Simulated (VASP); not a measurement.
## WSe2: single point with PBEsol

The system is WSe2.

```
CELL_PARAMETERS angstrom
3.27103 0.00000 0.00000
-1.63552 2.83280 0.00000
0.00000 0.00000 13.22962
ATOMIC_POSITIONS crystal
W 0.66667 0.33333 0.75000
W 0.33333 0.66667 0.25000
Se 0.33333 0.66667 0.87655
Se 0.66667 0.33333 0.37655
Se 0.33333 0.66667 0.62345
Se 0.66667 0.33333 0.12345
```

```yaml
Program: VASP 6.6.1
Task: single point
Functional: PBEsol
Potentials_or_basis: VASP PAW PBE potentials, release 64 (W_sv, Se)
Cutoff: 500 eV
k_mesh: 9 × 9 × 2
Occupations: gaussian, width 0.02 eV
Spin: no spin polarisation
Dipole_correction: no
Further_INCAR_settings: ALGO = Normal; EDIFF = 1e-06; NBANDS = 35
```

```json
{
 "Pressure": "0.4 GPa",
 "Largest force": "0.062 eV/Å",
 "Band gap on the k mesh": "1.14 eV (least direct gap 1.59 eV)"
}
```

Forces in eV/Å, atoms in the order of the input:
```
W    0.000  0.000  0.000
W    0.000  0.000  0.000
Se   0.000  0.000  0.062
Se   0.000  0.000  0.062
Se   0.000  0.000 -0.062
Se   0.000  0.000 -0.062
```

Stress tensor (GPa, compression positive):
```
0.37 0.00 0.00
0.00 0.37 0.00
0.00 0.00 0.51
```

Levels at points of the mesh, in eV from the valence-band top:
```csv
k point,band 23,band 24,band 25,band 26,band 27,band 28,band 29,band 30
"(0.00, 0.00, 0.00)",-1.38,-1.19,-1.09,0.00,2.80,2.80,2.84,2.84
"(0.00, 0.00, 0.50)",-1.40,-1.40,-0.24,-0.24,2.81,2.81,2.81,2.81
```

Run time: 2.1 min on 1 thread of Intel Xeon 8481C, with other jobs on the host, peak memory 0.26 GiB.

Caveat: the PAW data sets were made with another functional, which shifts forces and pressure a little; spin-orbit coupling is left out, which moves the levels of the heavy elements; this functional lacks dispersion, which binds layers or chains, so the pressure and a relaxed spacing across them are unreliable. A k mesh can miss the band edges.
